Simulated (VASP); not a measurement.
PbS:

```xyz
2
Lattice="0.0000 2.9706 2.9706 2.9706 0.0000 2.9706 2.9706 2.9706 0.0000" Properties=species:S:1:pos:R:3 pbc="T T T"
Pb    0.0000    0.0000    0.0000
S     2.9706    2.9706    2.9706
```

Base run:

```yaml
Program: VASP 6.6.1
Functional: r2SCAN
Potentials_or_basis: VASP PAW PBE potentials, release 64 (Pb_d, S)
Cutoff: 550 eV
k_mesh: 8 × 8 × 8
Occupations: gaussian, width 0.01 eV
Spin: no spin polarisation
```

Its results: band gap on the k mesh 0.64 eV; pressure 1.0 GPa.

**Question.** The run is repeated on the same cell with these changes: functional from r2SCAN to PBE; cutoff from 550 eV to 500 eV. What comes out?

**Answer.** Band gap on the k mesh 0.38 eV; pressure 1.8 GPa.

Caveats: spin-orbit coupling is left out, which moves the levels of the heavy elements; the PAW data sets were made with another functional, which shifts forces and pressure a little (at least some runs).

A k mesh can miss the band edges.

Wall-clock times with 2 atoms in the input: PBE single point, 23 s; r2SCAN single point, 1.9 min. They ran on one MPI rank of AMD EPYC 7R43 (Zen 3). The times give a sense of scale, and aren't a controlled comparison. The hosts were shared, so the times are rough.
